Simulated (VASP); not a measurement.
SnO:

```xyz
8
Lattice="2.7369 -2.7378 0.0000 2.7369 2.7378 0.0000 0.0000 0.0000 10.2220" Properties=species:S:1:pos:R:3 pbc="T T T"
Sn    2.7369   -1.2952    8.8303
Sn    2.7369    1.2952    1.3916
Sn    2.7369   -1.4426    3.7193
Sn    2.7369    1.4426    6.5026
O     1.3685   -0.0654    2.5555
O     4.1054    0.0654    7.6665
O     1.3685    0.0654    7.6665
O     4.1054   -0.0654    2.5555
```

Base run:

| Quantity | Value |
| --- | --- |
| Program | VASP 6.6.1 |
| Functional | PBE |
| Potentials or basis | VASP PAW PBE potentials, release 64 (Sn_d, O) |
| Cutoff | 520 eV |
| k mesh | 4 × 4 × 2, shifted |
| Occupations | gaussian, width 0.02 eV |
| Spin | no spin polarisation |

Its results: band gap on the k mesh 1.47 eV; pressure -0.2 GPa; largest force 0.049 eV/Å.

Task: The run is repeated on the same cell with these changes: k mesh from 4 × 4 × 2, shifted to 2 × 2 × 1, through Γ. What comes out?

Result: Band gap on the k mesh 0.53 eV; pressure -0.8 GPa; largest force 0.133 eV/Å.

Caveats: some runs use coarse meshes; spin-orbit coupling is left out, which moves the levels of the heavy elements; a shifted mesh leaves out Γ, where band edges can lie (at least some runs); semilocal functionals underestimate gaps, and a narrow one can read as zero (at least some runs).

A k mesh can miss the band edges.

Time and hardware: of two timed runs behind this (PBE single point; inputs of 8 atoms), the shorter took 40 s of wall time and the longer 65 s, on one MPI rank of Intel Xeon Platinum 8488C (Sapphire Rapids). Launch command: `mpirun -np 1 vasp_std > vasp.out`. The hosts were shared with other jobs, which can slow a run.
